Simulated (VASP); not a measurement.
# YbMn2Sb2 (P-3m1) in VASP: further runs

Runs on YbMn2Sb2. Level: PBE+U. Tasks: single point.

Program: VASP 6.6.1. These are calculated values, not measurements. Logs are shortened: lines on timing, memory, paths and dates and some standing lists are left out, and cuts for length are marked.

### 1 The cell of the first run

Symmetry: P-3m1, No. 164, trigonal system. Conventional cell: a = 4.522 Å, b = 4.522 Å, c = 7.439 Å, α = 90.00°, β = 90.00°, γ = 120.00°. Yb (site symmetry -3m) has 6 Sb at 3.25 Å and 6 Mn at 3.85 Å within 4.3 Å. Within 3.5 Å of Mn (site symmetry 3m) lie 4 Sb at 2.68 to 2.76 Å and 3 Mn at 3.16 Å. Within 3.5 Å of Sb (site symmetry 3m) lie 4 Mn at 2.68 to 2.76 Å and 3 Yb at 3.25 Å.

### 2 Single point, PBE+U, collinear spin, ferromagnetic start

Input file INCAR:

```
SYSTEM = YbMn2Sb2
PREC = Accurate
ENCUT = 690
EDIFF = 1E-6
ISMEAR = 0
SIGMA = 0.05
LREAL = .False.
LASPH = .True.
NELM = 300
ALGO = All
ISIF = 2
LWAVE = .False.
LCHARG = .False.
ISPIN = 2
MAGMOM = 0 3.5 3.5 0 0
LORBIT = 11
LMAXMIX = 6
LDAU = .True.
LDAUTYPE = 2
LDAUL = 3 -1 -1
LDAUU = 6 0 0
LDAUJ = 0 0 0
LDAUPRINT = 1
GGA = PE
NBANDS = 42
GGA_COMPAT = .False.
ISEARCH = 1
KPAR = 4
```

Input file KPOINTS:

```
Automatic mesh
0
Gamma
  4 4 2
  0 0 0
```

Input file POSCAR:

```
YbMn2Sb2
1.0
    4.5220000000      0.0000000000      0.0000000000
   -2.2610000000      3.9161668759      0.0000000000
    0.0000000000      0.0000000000      7.4390000000
Yb Mn Sb
1 2 2
Direct
    0.0000000000      0.0000000000      0.0000000000
    0.3333333333      0.6666666667      0.6200000000
    0.6666666667      0.3333333333      0.3800000000
    0.3333333333      0.6666666667      0.2600000000
    0.6666666667      0.3333333333      0.7400000000
```

Potentials or basis: VASP PAW PBE potentials, release 64 (Yb, Mn_pv, Sb).

Started as:

```bash
$ cat potpaw_PBE.64/Yb/POTCAR potpaw_PBE.64/Mn_pv/POTCAR potpaw_PBE.64/Sb/POTCAR > POTCAR
$ mpirun -np 4 vasp_std > vasp.out
```

OUTCAR:

```text
SYSTEM = YbMn2Sb2
   PREC = Accurate
   ENCUT = 690
   EDIFF = 1E-6
   ISMEAR = 0
   LREAL = .False.
   LASPH = .True.
   NELM = 300
   ISIF = 2
   ISPIN = 2
   LORBIT = 11
   GGA = PE

 ion  position               nearest neighbor table
   1  0.000  0.000  0.000-   4 3.25   5 3.25   4 3.25   5 3.25   5 3.25   4 3.25
   2  0.333  0.667  0.620-   4 2.68   5 2.76   5 2.76   5 2.76   3 3.16   3 3.16   3 3.16
   3  0.667  0.333  0.380-   5 2.68   4 2.76   4 2.76   4 2.76   2 3.16   2 3.16   2 3.16
   4  0.333  0.667  0.260-   2 2.68   3 2.76   3 2.76   3 2.76   1 3.25   1 3.25   1 3.25
   5  0.667  0.333  0.740-   3 2.68   2 2.76   2 2.76   2 2.76   1 3.25   1 3.25   1 3.25

  LATTYP: Found a hexagonal cell.
 ALAT       =     4.5220000000
 C/A-ratio  =     1.6450685537

  Lattice vectors:

 A1 = (   4.5220000000,   0.0000000000,   0.0000000000)
 A2 = (  -2.2610000000,   3.9161668759,   0.0000000000)
 A3 = (   0.0000000000,   0.0000000000,   7.4390000000)

Analysis of symmetry for initial positions (statically):
=====================================================================
 Subroutine PRICEL returns:
 Original cell was already a primitive cell.

 Routine SETGRP: Setting up the symmetry group for a
 hexagonal supercell.

 Subroutine GETGRP returns: Found 12 space group operations
 (whereof 12 operations were pure point group operations)
 out of a pool of 24 trial point group operations.

The static configuration has the point symmetry D_3d.

Analysis of symmetry for dynamics (positions and initial velocities):
=====================================================================
 Subroutine PRICEL returns:
 Original cell was already a primitive cell.

 Routine SETGRP: Setting up the symmetry group for a
 hexagonal supercell.

 Subroutine GETGRP returns: Found 12 space group operations
 (whereof 12 operations were pure point group operations)
 out of a pool of 24 trial point group operations.

The dynamic configuration has the point symmetry D_3d.

Analysis of structural, dynamic, and magnetic symmetry:
=====================================================================
 Subroutine PRICEL returns:
 Original cell was already a primitive cell.

 Routine SETGRP: Setting up the symmetry group for a
 hexagonal supercell.

 Subroutine GETGRP returns: Found 12 space group operations
 (whereof 12 operations were pure point group operations)
 out of a pool of 24 trial point group operations.

The overall configuration has the point symmetry D_3d.

 Subroutine INISYM returns: Found 12 space group operations
 (whereof 12 operations are pure point group operations),
 and found     1 'primitive' translations
[... 135 lines left out ...]
 -0.0000  0.0000  0.9878 -0.0000 -0.0000  0.0028  0.0000
 -0.0030  0.0000 -0.0000  0.9889  0.0000 -0.0000  0.0000
 -0.0000  0.0028 -0.0000  0.0000  0.9878 -0.0000 -0.0000
  0.0000  0.0000  0.0028 -0.0000 -0.0000  0.9854 -0.0000
  0.0000 -0.0000  0.0000  0.0000 -0.0000 -0.0000  0.9879

spin component  2

  0.9879  0.0000 -0.0000 -0.0002 -0.0000  0.0000  0.0000
  0.0000  0.9856  0.0000 -0.0000 -0.0009 -0.0000  0.0000
 -0.0000  0.0000  0.9881  0.0000 -0.0000 -0.0009  0.0000
 -0.0002 -0.0000  0.0000  0.9887 -0.0000 -0.0000 -0.0000
 -0.0000 -0.0009 -0.0000 -0.0000  0.9881  0.0000 -0.0000
  0.0000 -0.0000 -0.0009 -0.0000  0.0000  0.9856  0.0000
  0.0000  0.0000  0.0000 -0.0000 -0.0000  0.0000  0.9896

 occupancies and eigenvectors

  o =  0.9834  v =  0.8785  0.0000 -0.0000  0.4778 -0.0000  0.0000 -0.0000  0.0000  0.0000  0.0000  0.0000  0.0000  0.0000  0.0000      0.0000  0.0000  0.0000  0.0000  0.0000  0.0000  0.0000  0.0000  0.0000  0.0000  0.0000  0.0000  0.0000  0.0000
  o =  0.9836  v = -0.0000 -0.0000 -0.5509 -0.0000  0.0000  0.8346  0.0000  0.0000  0.0000  0.0000  0.0000  0.0000  0.0000  0.0000      0.0000  0.0000  0.0000  0.0000  0.0000  0.0000  0.0000  0.0000  0.0000  0.0000  0.0000  0.0000  0.0000  0.0000
  o =  0.9836  v =  0.0000 -0.8346  0.0000  0.0000  0.5509 -0.0000  0.0000  0.0000  0.0000  0.0000  0.0000  0.0000  0.0000  0.0000      0.0000  0.0000  0.0000  0.0000  0.0000  0.0000  0.0000  0.0000  0.0000  0.0000  0.0000  0.0000  0.0000  0.0000
  o =  0.9853  v =  0.0000  0.0000  0.0000  0.0000  0.0000  0.0000  0.0000  0.0000  0.0001  0.3028  0.0000  0.0000  0.9531  0.0000      0.0000  0.0000  0.0000  0.0000  0.0000  0.0000  0.0000  0.0000  0.0000  0.0000  0.0000  0.0000  0.0000  0.0000
  o =  0.9853  v =  0.0000  0.0000  0.0000  0.0000  0.0000  0.0000  0.0000 -0.0000  0.9531 -0.0000 -0.0000  0.3028 -0.0001  0.0000      0.0000  0.0000  0.0000  0.0000  0.0000  0.0000  0.0000  0.0000  0.0000  0.0000  0.0000  0.0000  0.0000  0.0000
  o =  0.9878  v =  0.0000  0.0000  0.0000  0.0000  0.0000  0.0000  0.0000  0.9831 -0.0000  0.0000  0.1833 -0.0000 -0.0000 -0.0000      0.0000  0.0000  0.0000  0.0000  0.0000  0.0000  0.0000  0.0000  0.0000  0.0000  0.0000  0.0000  0.0000  0.0000
  o =  0.9879  v =  0.0000  0.0000 -0.0000  0.0000  0.0000 -0.0000  1.0000  0.0000  0.0000  0.0000  0.0000  0.0000  0.0000  0.0000      0.0000  0.0000  0.0000  0.0000  0.0000  0.0000  0.0000  0.0000  0.0000  0.0000  0.0000  0.0000  0.0000  0.0000
  o =  0.9883  v =  0.0000  0.0000  0.0000  0.0000  0.0000  0.0000  0.0000  0.0000  0.0000 -0.9531  0.0000 -0.0000  0.3028 -0.0000      0.0000  0.0000  0.0000  0.0000  0.0000  0.0000  0.0000  0.0000  0.0000  0.0000  0.0000  0.0000  0.0000  0.0000
  o =  0.9883  v =  0.0000  0.0000  0.0000  0.0000  0.0000  0.0000  0.0000  0.0000 -0.3028 -0.0000  0.0000  0.9531  0.0000  0.0000      0.0000  0.0000  0.0000  0.0000  0.0000  0.0000  0.0000  0.0000  0.0000  0.0000  0.0000  0.0000  0.0000  0.0000
  o =  0.9888  v =  0.0000  0.0000  0.0000  0.0000  0.0000  0.0000  0.0000 -0.1833 -0.0000  0.0000  0.9831  0.0000 -0.0000  0.0000      0.0000  0.0000  0.0000  0.0000  0.0000  0.0000  0.0000  0.0000  0.0000  0.0000  0.0000  0.0000  0.0000  0.0000
  o =  0.9896  v =  0.0000 -0.0000 -0.8346 -0.0000 -0.0000 -0.5509  0.0000  0.0000  0.0000  0.0000  0.0000  0.0000  0.0000  0.0000      0.0000  0.0000  0.0000  0.0000  0.0000  0.0000  0.0000  0.0000  0.0000  0.0000  0.0000  0.0000  0.0000  0.0000
  o =  0.9896  v =  0.0000 -0.5509  0.0000 -0.0000 -0.8346  0.0000  0.0000  0.0000  0.0000  0.0000  0.0000  0.0000  0.0000  0.0000      0.0000  0.0000  0.0000  0.0000  0.0000  0.0000  0.0000  0.0000  0.0000  0.0000  0.0000  0.0000  0.0000  0.0000
  o =  0.9896  v =  0.0000  0.0000  0.0000  0.0000  0.0000  0.0000  0.0000 -0.0000 -0.0000 -0.0000  0.0000  0.0000  0.0000 -1.0000      0.0000  0.0000  0.0000  0.0000  0.0000  0.0000  0.0000  0.0000  0.0000  0.0000  0.0000  0.0000  0.0000  0.0000
  o =  0.9905  v = -0.4778 -0.0000 -0.0000  0.8785 -0.0000 -0.0000  0.0000  0.0000  0.0000  0.0000  0.0000  0.0000  0.0000  0.0000      0.0000  0.0000  0.0000  0.0000  0.0000  0.0000  0.0000  0.0000  0.0000  0.0000  0.0000  0.0000  0.0000  0.0000

 number of electron      60.0000003 magnetization       8.2065161

 Free energy of the ion-electron system (eV)
  ---------------------------------------------------
  ext. energy  EPLUGINS =         0.00000000
  ---------------------------------------------------
  free energy    TOTEN  =       -29.79289329 eV

  energy without entropy =      -29.78109403  energy(sigma->0) =      -29.78699366

 E-fermi :   5.1255     XC(G=0):  -9.8041

 val. band max:        5.1073830268   @ k =   0.5000   0.0000   0.5000
 cond. band min:       5.1389374475   @ k =   0.5000   0.0000   0.0000
 fundamental gap:      0.0315544207
 Fermi energy:         5.1254556194

 spin component 1

 k-point     1 :       0.0000    0.0000    0.0000
  band No.  band energies     occupation
      1     -45.4222      1.00000
      2     -45.1057      1.00000
      3     -45.1057      1.00000
      4     -45.0937      1.00000
      5     -45.0937      1.00000
      6     -44.9700      1.00000
[... 349 lines left out ...]
     41       9.5715      0.00000
     42       9.9107      0.00000
 Fermi energy:         5.1254556194

 spin component 2

 k-point     1 :       0.0000    0.0000    0.0000
  band No.  band energies     occupation
      1     -45.4121      1.00000
      2     -41.0769      1.00000
      3     -41.0660      1.00000
      4     -41.0660      1.00000
      5     -41.0645      1.00000
      6     -41.0514      1.00000
[... 349 lines left out ...]
     41      10.1308      0.00000
     42      10.5030      0.00000

------------------------ aborting loop because EDIFF is reached ----------------------------------------

  FORCE on cell =-STRESS in cart. coord.  units (eV):
  Direction    XX          YY          ZZ          XY          YZ          ZX
  --------------------------------------------------------------------------------------
  -------------------------------------------------------------------------------------
  Total       -1.9345694     -1.9345694      1.2831035      0.0000000      0.0000000      0.0000000
  in kB      -23.5281943    -23.5281943     15.6050783      0.0000000      0.0000000      0.0000000
  external PRESSURE =     -10.4837701 kB  Pullay stress =       0.0000000 kB

 VOLUME and BASIS-vectors are now :
 -----------------------------------------------------------------------------
  energy-cutoff  :      690.00
  volume of cell :      131.74
      direct lattice vectors                 reciprocal lattice vectors
     4.522000000  0.000000000  0.000000000     0.221141088  0.127675867  0.000000000
    -2.261000000  3.916166876  0.000000000     0.000000000  0.255351733  0.000000000
     0.000000000  0.000000000  7.439000000     0.000000000  0.000000000  0.134426670

 POSITION                                       TOTAL-FORCE (eV/Angst)
 -----------------------------------------------------------------------------------
      0.00000      0.00000      0.00000         0.000000      0.000000      0.000000
     -0.00000      2.61078      4.61218        -0.000000     -0.000000      0.200196
      2.26100      1.30539      2.82682         0.000000      0.000000     -0.200196
     -0.00000      2.61078      1.93414         0.000000      0.000000     -0.250979
      2.26100      1.30539      5.50486         0.000000     -0.000000      0.250979
 -----------------------------------------------------------------------------------
    total drift:                                0.000000     -0.000000      0.000000

  FREE ENERGIE OF THE ION-ELECTRON SYSTEM (eV)
  ---------------------------------------------------
  free  energy   TOTEN  =       -29.7928932909 eV

  energy  without entropy=      -29.7810943522  energy(sigma->0) =      -29.78699382

 total charge

# of ion       s       p       d       f       tot
--------------------------------------------------
    1        2.104   6.031   0.258  13.814  22.208
    2        0.265   6.191   4.978   0.000  11.434
    3        0.265   6.191   4.978   0.000  11.434
    4        1.109   1.395   0.027   0.000   2.532
    5        1.109   1.395   0.027   0.000   2.532
--------------------------------------------------
tot          4.853  21.203  10.269  13.814  50.139

 magnetization (x)

# of ion       s       p       d       f       tot
--------------------------------------------------
    1        0.007   0.001   0.030  -0.005   0.032
    2        0.040   0.040   3.725   0.000   3.805
    3        0.040   0.040   3.725   0.000   3.805
    4        0.001  -0.070   0.009   0.000  -0.060
    5        0.001  -0.070   0.009   0.000  -0.060
--------------------------------------------------
tot          0.090  -0.060   7.499  -0.005   7.522
```

It took 5.5 min on 4 MPI ranks of Intel Xeon Platinum 8259CL at 2.50GHz (Skylake/Cascade Lake), shared host; peak memory 0.56 GiB.

What came out:

```
Free energy                                           : -29.7929 eV
Pressure                                              : -1.0 GPa
Largest force                                         : 0.251 eV/Å
Net moment                                            : 8.21 μB per cell
Site moments                                          : Yb +0.03; Mn +3.81; Sb -0.06 μB
Valence electrons inside the program's atomic spheres : Yb 22.21; Mn 11.43; Sb 2.53
```

Forces in eV/Å, atoms in the order of the input:
```
Yb   0.000  0.000  0.000
Mn   0.000  0.000  0.200
Mn   0.000  0.000 -0.200
Sb   0.000  0.000 -0.251
Sb   0.000  0.000  0.251
```

Stress tensor (GPa, compression positive):
```
-2.35  0.00  0.00
 0.00 -2.35  0.00
 0.00  0.00  1.56
```

Eigenvalues of the final occupation matrices:
```
    site  spin  trace                         eigenvalues
site 1 f     1   6.91  0.98 0.98 0.98 0.99 0.99 0.99 0.99
site 1 f     2   6.91  0.99 0.99 0.99 0.99 0.99 0.99 0.99
```

Caveat: the k points lie up to 0.42 Å⁻¹ apart; spin-orbit coupling is left out, which moves the levels of the heavy elements; the run started ferromagnetic, and an antiferromagnetic order may lie lower in energy. The state reached can hang on the start; a lower one may exist.

### 3 Single point, PBE+U, collinear spin, antiferromagnetic start (26.55 Å³/atom)

This run uses another cell than the first one, of 26.55 Å³/atom.

Input file INCAR:

```
PREC = Accurate
ENCUT = 520
EDIFF = 1E-7
ISMEAR = 0
SIGMA = 0.05
LREAL = False
LASPH = True
NELM = 150
ALGO = Normal
ISIF = 2
LWAVE = False
LCHARG = True
ISPIN = 2
MAGMOM = 0 4.27 -4.27 0 0
LORBIT = 11
LMAXMIX = 6
LDAU = True
LDAUTYPE = 2
LDAUL = 3 -1 -1
LDAUU = 6 0 0
LDAUJ = 0 0 0
LDAUPRINT = 1
GGA = PE
LVHAR = True
NBANDS = 42
KPAR = 4
```

Input file KPOINTS:

```
Automatic mesh
0
Gamma
  10 10 6
```

Input file POSCAR:

```
YbMn2Sb2
1.0
    4.5164566290      0.0000000000      0.0000000000
   -2.2582283145      3.9113661758      0.0000000000
    0.0000000000      0.0000000000      7.5155594343
Yb Mn Sb
1 2 2
Direct
    0.0000000000      0.0000000000      0.0000003042
    0.3333333333      0.6666666667      0.6139480893
    0.6666666667      0.3333333333      0.3860520103
    0.3333333333      0.6666666667      0.2582322069
    0.6666666667      0.3333333333      0.7417673892
```

Potentials or basis: VASP PAW PBE potentials, release 64 (Yb, Mn_pv, Sb).

Started as:

```bash
$ cat potpaw_PBE.64/Yb/POTCAR potpaw_PBE.64/Mn_pv/POTCAR potpaw_PBE.64/Sb/POTCAR > POTCAR
$ mpirun -np 4 vasp_std > vasp.out
```

Wall time 10 min (4 MPI ranks of AMD EPYC 9R45 (Zen 5), shared host); peak memory 0.76 GiB.

It converged, with:

- Free energy: -30.4518 eV
- Pressure: 2.6 GPa
- Largest force: 0.005 eV/Å
- Band gap on the k mesh: 0.01 eV (least direct gap 0.60 eV)
- Net moment: 0.00 μB per cell
- Site moments: Yb +0.00; Mn +3.89, -3.89; Sb +0.01, -0.01 μB
- Valence electrons inside the program's atomic spheres: Yb 22.20; Mn 11.41; Sb 2.54

Forces in eV/Å, atoms in the order of the input:
```
Yb   0.000  0.000  0.000
Mn   0.000  0.000 -0.005
Mn   0.000  0.000  0.005
Sb   0.000  0.000 -0.002
Sb   0.000  0.000  0.002
```

Levels at points of the mesh, in eV from the valence-band top:
Spin up:
| k point | band 28 | band 29 | band 30 | band 31 | band 32 | band 33 |
| --- | --- | --- | --- | --- | --- | --- |
| (0.00, 0.00, 0.00) | -0.60 | 0.00 | 0.00 | 0.70 | 0.70 | 1.46 |
| (0.50, 0.00, 0.00) | -1.32 | -1.30 | -1.21 | 0.01 | 0.62 | 0.77 |
| (0.00, 0.00, 0.50) | -1.23 | -0.23 | -0.23 | 0.83 | 0.83 | 0.93 |
| (0.50, 0.00, 0.50) | -1.34 | -1.11 | -1.04 | 0.29 | 0.52 | 0.77 |
Spin down:
| k point | band 28 | band 29 | band 30 | band 31 | band 32 | band 33 |
| --- | --- | --- | --- | --- | --- | --- |
| (0.00, 0.00, 0.00) | -0.60 | 0.00 | 0.00 | 0.70 | 0.70 | 1.46 |
| (0.50, 0.00, 0.00) | -1.32 | -1.30 | -1.21 | 0.01 | 0.62 | 0.77 |
| (0.00, 0.00, 0.50) | -1.23 | -0.23 | -0.23 | 0.83 | 0.83 | 0.93 |
| (0.50, 0.00, 0.50) | -1.34 | -1.11 | -1.04 | 0.30 | 0.52 | 0.77 |

Eigenvalues of the final occupation matrices:
```
    site  spin  trace                         eigenvalues
site 1 f     1   6.92  0.99 0.99 0.99 0.99 0.99 0.99 0.99
site 1 f     2   6.92  0.99 0.99 0.99 0.99 0.99 0.99 0.99
```

Caveat: the smearing spreads over this small gap; the antiferromagnetic order is the one typed at the start, and another may lie lower; spin-orbit coupling is left out, which moves the levels of the heavy elements. The state reached can hang on the start; a lower one may exist.

The gap in the log of VASP goes by the Fermi energy; the results here count the filled bands.